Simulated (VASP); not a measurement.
# GeS (Pnma) in VASP: single point with r2SCAN

Aim: the single point of GeS with r2SCAN.

All numbers are computed with VASP 6.6.1; they aren't measurements. Logs are shortened: lines on timing, memory, paths and dates and some standing lists are left out, and cuts for length are marked.

### Step 1. The cell of the first run

Symmetry: Pnma, No. 62, orthorhombic system. The conventional cell has a = 10.827 Å, b = 3.591 Å, c = 4.547 Å, α = 90.00°, β = 90.00°, γ = 90.00°. Within 3.2 Å of Ge (site symmetry m) lie 3 S at 2.42 to 2.44 Å. S (site symmetry m) has 3 Ge at 2.42 to 2.44 Å within 3.2 Å.

### Step 2. Single point, r2SCAN

Input file POSCAR:

```
GeS
1.0
   10.8272282405      0.0000000000      0.0000000000
    0.0000000000      3.5905284341      0.0000000000
    0.0000000000      0.0000000000      4.5467604694
Ge S
4 4
Direct
    0.1281875963      0.2500000000      0.1358025507
    0.3718124037      0.7500000000      0.6358025507
    0.6281875963      0.2500000000      0.3641974493
    0.8718124037      0.7500000000      0.8641974493
    0.8446606007      0.2500000000      0.5130193368
    0.6553393993      0.7500000000      0.0130193368
    0.3446606007      0.2500000000      0.9869806632
    0.1553393993      0.7500000000      0.4869806632
```

Input file INCAR.step1:

```
SYSTEM = GeS
  PREC = Accurate
  ENCUT = 550
  ISMEAR = 0
  SIGMA = 0.02
  LREAL = .FALSE.
  LASPH = .TRUE.
  NELM = 120
  NBANDS = 50
  GGA = PE
  ALGO = Normal
  EDIFF = 1E-5
  LWAVE = .TRUE.
  LCHARG = .FALSE.
  GGA_COMPAT = .FALSE.
```

Input file INCAR.step2:

```
SYSTEM = GeS
  PREC = Accurate
  ENCUT = 550
  EDIFF = 1E-6
  ISMEAR = 0
  SIGMA = 0.02
  LREAL = .FALSE.
  LASPH = .TRUE.
  NELM = 120
  ALGO = Normal
  ISIF = 2
  LWAVE = .FALSE.
  LCHARG = .FALSE.
  METAGGA = R2SCAN
  LMIXTAU = .TRUE.
  NBANDS = 50
  ISTART = 1
  GGA_COMPAT = .FALSE.
```

Input file KPOINTS:

```
Automatic mesh
0
G
  4 8 6
  0 0 0
```

Potentials or basis: VASP PAW PBE potentials, release 64 (Ge_d, S).

The run is started by

```bash
$ cat potpaw_PBE.64/Ge_d/POTCAR potpaw_PBE.64/S/POTCAR > POTCAR
$ cp INCAR.step1 INCAR
$ mpirun -np 1 vasp_std > vasp.out
$ cp INCAR.step2 INCAR
$ mpirun -np 1 vasp_std > vasp.out
```

OUTCAR:

```text
SYSTEM = GeS
   PREC = Accurate
   ENCUT = 550
   EDIFF = 1E-6
   ISMEAR = 0
   LREAL = .FALSE.
   LASPH = .TRUE.
   NELM = 120
   ISIF = 2
   METAGGA = R2SCAN
   ISTART = 1

 ion  position               nearest neighbor table
   1  0.128  0.250  0.136-   8 2.42   8 2.42   7 2.44
   2  0.372  0.750  0.636-   7 2.42   7 2.42   8 2.44
   3  0.628  0.250  0.364-   6 2.42   6 2.42   5 2.44
   4  0.872  0.750  0.864-   5 2.42   5 2.42   6 2.44
   5  0.845  0.250  0.513-   4 2.42   4 2.42   3 2.44
   6  0.655  0.750  0.013-   3 2.42   3 2.42   4 2.44
   7  0.345  0.250  0.987-   2 2.42   2 2.42   1 2.44
   8  0.155  0.750  0.487-   1 2.42   1 2.42   2 2.44

  LATTYP: Found a simple orthorhombic cell.
 ALAT       =     3.5905284341
 B/A-ratio  =     1.2663206970
 C/A-ratio  =     3.0154971446

  Lattice vectors:

 A1 = (   0.0000000000,   3.5905284341,   0.0000000000)
 A2 = (   0.0000000000,   0.0000000000,   4.5467604694)
 A3 = (  10.8272282405,   0.0000000000,   0.0000000000)

Analysis of symmetry for initial positions (statically):
=====================================================================
 Subroutine PRICEL returns:
 Original cell was already a primitive cell.

 Routine SETGRP: Setting up the symmetry group for a
 simple orthorhombic supercell.

 Subroutine GETGRP returns: Found  8 space group operations
 (whereof  2 operations were pure point group operations)
 out of a pool of  8 trial point group operations.

The static configuration has the point symmetry S_2 .
 The point group associated with its full space group is D_2h.

Analysis of symmetry for dynamics (positions and initial velocities):
=====================================================================
 Subroutine PRICEL returns:
 Original cell was already a primitive cell.

 Routine SETGRP: Setting up the symmetry group for a
 simple orthorhombic supercell.

 Subroutine GETGRP returns: Found  8 space group operations
 (whereof  2 operations were pure point group operations)
 out of a pool of  8 trial point group operations.

The dynamic configuration has the point symmetry S_2 .
 The point group associated with its full space group is D_2h.

 Subroutine INISYM returns: Found  8 space group operations
 (whereof  2 operations are pure point group operations),
 and found     1 'primitive' translations

----------------------------------------------------------------------------------------

                                     Primitive cell

  volume of cell :     176.7575

  direct lattice vectors                    reciprocal lattice vectors
    10.827228241  0.000000000  0.000000000     0.092359741  0.000000000  0.000000000
     0.000000000  3.590528434  0.000000000     0.000000000  0.278510536  0.000000000
     0.000000000  0.000000000  4.546760469     0.000000000  0.000000000  0.219936811

  length of vectors
    10.827228241  3.590528434  4.546760469     0.092359741  0.278510536  0.219936811

  position of ions in fractional coordinates (direct lattice)
     0.128187596  0.250000000  0.135802551
     0.371812404  0.750000000  0.635802551
     0.628187596  0.250000000  0.364197449
     0.871812404  0.750000000  0.864197449
     0.844660601  0.250000000  0.513019337
     0.655339399  0.750000000  0.013019337
     0.344660601  0.250000000  0.986980663
     0.155339399  0.750000000  0.486980663

  ion indices of the primitive-cell ions
   primitive index   ion index
                 1           1
                 2           2
                 3           3
                 4           4
                 5           5
                 6           6
                 7           7
                 8           8

----------------------------------------------------------------------------------------

 KPOINTS: Automatic mesh

Automatic generation of k-mesh.
 Grid dimensions read from file:
 generate k-points for:    4    8    6

 Generating k-lattice:

  Cartesian coordinates                     Fractional coordinates (reciprocal lattice)
     0.023089935  0.000000000  0.000000000     0.250000000  0.000000000  0.000000000
     0.000000000  0.034813817  0.000000000     0.000000000  0.125000000  0.000000000
     0.000000000  0.000000000  0.036656135     0.000000000  0.000000000  0.166666667

  Length of vectors
     0.023089935  0.034813817  0.036656135

  Shift w.r.t. Gamma in fractional coordinates (k-lattice)
     0.000000000  0.000000000  0.000000000

 Subroutine IBZKPT returns following result:
 ===========================================

 Found     60 irreducible k-points:

 Following reciprocal coordinates:
            Coordinates               Weight
  0.000000  0.000000  0.000000      1.000000
  0.250000  0.000000  0.000000      2.000000
  0.500000  0.000000  0.000000      1.000000
  0.000000  0.125000  0.000000      2.000000
  0.250000  0.125000  0.000000      4.000000
  0.500000  0.125000  0.000000      2.000000
[... 16 lines left out ...]
  0.250000  0.250000  0.166667      8.000000
  0.500000  0.250000  0.166667      4.000000
 [... further k-points ...]
   k-points           NKPTS =     60   k-points in BZ     NKDIM =     60   number of bands    NBANDS=     50
   number of dos      NEDOS =    301   number of ions     NIONS =      8
   total plane-waves  NPLWV =  84672
   dimension x,y,z NGX =    84 NGY =   28 NGZ =   36
   dimension x,y,z NGXF=   168 NGYF=   56 NGZF=   72
   ions per type =               4   4
   NGX,Y,Z   is equivalent  to a cutoff of  12.90, 12.96, 13.16 a.u.
   NGXF,Y,Z  is equivalent  to a cutoff of  25.80, 25.93, 26.33 a.u.
 SYSTEM =  GeS
   PREC   = accura    normal or accurate (medium, high low for compatibility)
   ISTART =      1    job   : 0-new  1-cont  2-samecut
   ICHARG =      0    charge: 1-file 2-atom 10-const
   ISPIN  =      1    spin polarized calculation?
   LNONCOLLINEAR =      F non collinear calculations
   LSORBIT =      F    spin-orbit coupling
   LASPH  =      T    aspherical Exc in radial PAW
   ENCUT  =  550.0 eV  40.42 Ry    6.36 a.u.  20.70  6.87  8.69*2*pi/ulx,y,z
   NELM   =    120;   NELMIN=  2; NELMDL=  0     # of ELM steps
   EDIFF  = 0.1E-05   stopping-criterion for ELM
   LREAL  =      F    real-space projection
   EDIFFG = 0.1E-04   stopping-criterion for IOM
   NSW    =      0    number of steps for IOM
   IBRION =     -1    ionic relax: 0-MD 1-quasi-New 2-CG
   NFREE  =      0    steps in history (QN), initial steepest desc. (CG)
   ISIF   =      2    stress and relaxation
   ISYM   =      2    0-nonsym 1-usesym 2-fastsym
   POTIM  = 0.5000    time-step for ionic-motion
   TEBEG  =    0.0;   TEEND  =   0.0 temperature during run
   PSTRESS=    0.0 pullay stress
   NELECT =      80.0000    total number of electrons
   NUPDOWN=      -1.0000    fix difference up-down
   EMIN   =  10.00;   EMAX   =-10.00  energy-range for DOS
   EFERMI =   0.00;   METHOD = LEGACY
   ISMEAR =     0;   SIGMA  =   0.02  broadening in eV -4-tet -1-fermi 0-gaus
   EFERMI_NEDOS =   21; number of points for ismear=-14 and -15
   IALGO  =     38    algorithm
   IMIX   =      4    mixing-type and parameters
     AMIX     =   0.40;   BMIX     =  1.00
     AMIX_MAG =   1.60;   BMIX_MAG =  1.00
  volume/ion in A,a.u.               =      22.09       149.10
  Fermi-wavevector in a.u.,A,eV,Ry     =   1.256933  2.375260 21.495592  1.579881
  Thomas-Fermi vector in A             =   2.390617
   LORBIT       =      0    0 simple, 1 ext, 2 COOP (PROOUT), +10 PAW based schemes
   METAGGA = R2SCAN    functional components
   LHFCALC =     F    Hartree Fock is set to
   AEXX    =    0.0000 exact exchange contribution
   IVDW    =     0    specifies the selected vdW correction
   LEPSILON=     F    determine dielectric tensor
   LRPA    =     F    only Hartree local field effects (RPA)
 non-spin polarized calculation
 Gauss-broadening in eV      SIGMA  =   0.02
  energy-cutoff  :      550.00
  volume of cell :      176.76
 maximum number of plane-waves:      5206
 NGX is ok and might be reduce to    84

 number of electron      79.9999989 magnetization

 Free energy of the ion-electron system (eV)
  ---------------------------------------------------
  ext. energy  EPLUGINS =         0.00000000
  ---------------------------------------------------
  free energy    TOTEN  =       -89.59942487 eV

  energy without entropy =      -89.59942487  energy(sigma->0) =      -89.59942487

 E-fermi :   4.3598     XC(G=0): -10.3462

 val. band max:        4.2457516549   @ k =   0.0000   0.0000   0.0000
 cond. band min:       5.6048834838   @ k =   0.0000   0.0000   0.0000
 fundamental gap:      1.3591318289
 Fermi energy:         4.3597739569

 k-point     1 :       0.0000    0.0000    0.0000
  band No.  band energies     occupation
      1     -20.9776      2.00000
      2     -20.9753      2.00000
      3     -20.9680      2.00000
      4     -20.9663      2.00000
      5     -20.9627      2.00000
      6     -20.9620      2.00000
[... 42 lines left out ...]
     49      10.0982      0.00000
     50      10.4381      0.00000

 k-point     2 :       0.2500    0.0000    0.0000
  band No.  band energies     occupation
      1     -20.9773      2.00000
      2     -20.9757      2.00000
      3     -20.9677      2.00000
      4     -20.9665      2.00000
      5     -20.9626      2.00000
      6     -20.9621      2.00000
[... 42 lines left out ...]
     49      10.1534      0.00000
     50      10.2001      0.00000

 k-point     3 :       0.5000    0.0000    0.0000
  band No.  band energies     occupation
      1     -20.9766      2.00000
      2     -20.9766      2.00000
      3     -20.9671      2.00000
      4     -20.9671      2.00000
      5     -20.9624      2.00000
      6     -20.9624      2.00000
[... 1102 lines left out ...]
     49       9.0538      0.00000
     50       9.6964      0.00000

 k-point    24 :       0.5000    0.2500    0.1667
  band No.  band energies     occupation
      1     -20.9715      2.00000
      2     -20.9715      2.00000
      3     -20.9677      2.00000
      4     -20.9677      2.00000
      5     -20.9614      2.00000
      6     -20.9614      2.00000
[... 42 lines left out ...]
     49       9.3238      0.00000
     50       9.3238      0.00000

 [... further k-points ...]

------------------------ aborting loop because EDIFF is reached ----------------------------------------

  FORCE on cell =-STRESS in cart. coord.  units (eV):
  Direction    XX          YY          ZZ          XY          YZ          ZX
  --------------------------------------------------------------------------------------
  -------------------------------------------------------------------------------------
  Total        0.0120366     -0.0490249      0.0149364      0.0000000     -0.0000000      0.0000000
  in kB        0.1091026     -0.4443751      0.1353876      0.0000000     -0.0000000      0.0000000
  external PRESSURE =      -0.0666283 kB  Pullay stress =       0.0000000 kB

 VOLUME and BASIS-vectors are now :
 -----------------------------------------------------------------------------
  energy-cutoff  :      550.00
  volume of cell :      176.76
      direct lattice vectors                 reciprocal lattice vectors
    10.827228241  0.000000000  0.000000000     0.092359741  0.000000000  0.000000000
     0.000000000  3.590528434  0.000000000     0.000000000  0.278510536  0.000000000
     0.000000000  0.000000000  4.546760469     0.000000000  0.000000000  0.219936811

 POSITION                                       TOTAL-FORCE (eV/Angst)
 -----------------------------------------------------------------------------------
      1.38792      0.89763      0.61746        -0.000605      0.000000      0.001112
      4.02570      2.69290      2.89084         0.000605     -0.000000      0.001112
      6.80153      0.89763      1.65592        -0.000605      0.000000     -0.001112
      9.43931      2.69290      3.92930         0.000605      0.000000     -0.001112
      9.14533      0.89763      2.33258        -0.001355     -0.000000     -0.002283
      7.09551      2.69290      0.05920         0.001355      0.000000     -0.002283
      3.73172      0.89763      4.48756        -0.001355     -0.000000      0.002283
      1.68190      2.69290      2.21418         0.001355     -0.000000      0.002283
 -----------------------------------------------------------------------------------
    total drift:                                0.000000     -0.000000     -0.000000

  FREE ENERGIE OF THE ION-ELECTRON SYSTEM (eV)
  ---------------------------------------------------
  free  energy   TOTEN  =       -89.5994248725 eV

  energy  without entropy=      -89.5994248725  energy(sigma->0) =      -89.59942487
```

Run time: 47 min. Hardware: 1 thread of Oxide Virtual Turin-like, shared host; peak memory 0.56 GiB.

What came out:

```
Free energy            : -89.5994 eV
Pressure               : 0.0 GPa
Band gap on the k mesh : 1.36 eV
```

Forces in eV/Å, atoms in the order of the input:
```
Ge  -0.001  0.000  0.001
Ge   0.001  0.000  0.001
Ge  -0.001  0.000 -0.001
Ge   0.001  0.000 -0.001
S   -0.001  0.000 -0.002
S    0.001  0.000 -0.002
S   -0.001  0.000  0.002
S    0.001  0.000  0.002
```

Levels at points of the mesh, in eV from the valence-band top:
```
           k point  band 38  band 39  band 40  band 41  band 42  band 43
(0.00, 0.00, 0.00)    -1.05    -0.99     0.00     1.36     2.45     2.87
(0.50, 0.00, 0.00)    -2.08    -0.47    -0.47     2.30     2.30     2.75
(0.00, 0.50, 0.00)    -1.82    -1.39    -1.39     1.55     1.55     1.80
(0.50, 0.50, 0.00)    -1.73    -1.73    -1.73     1.85     1.85     1.85
(0.00, 0.00, 0.50)    -1.29    -0.45    -0.45     2.06     2.06     2.71
(0.50, 0.00, 0.50)    -1.17    -0.47    -0.47     2.07     2.07     2.54
(0.00, 0.50, 0.50)    -2.02    -1.42    -1.42     3.19     3.19     3.24
(0.50, 0.50, 0.50)    -1.53    -1.53    -1.53     3.02     3.02     3.02
```

Caveat: the PAW data sets were made with another functional, which shifts forces and pressure a little.
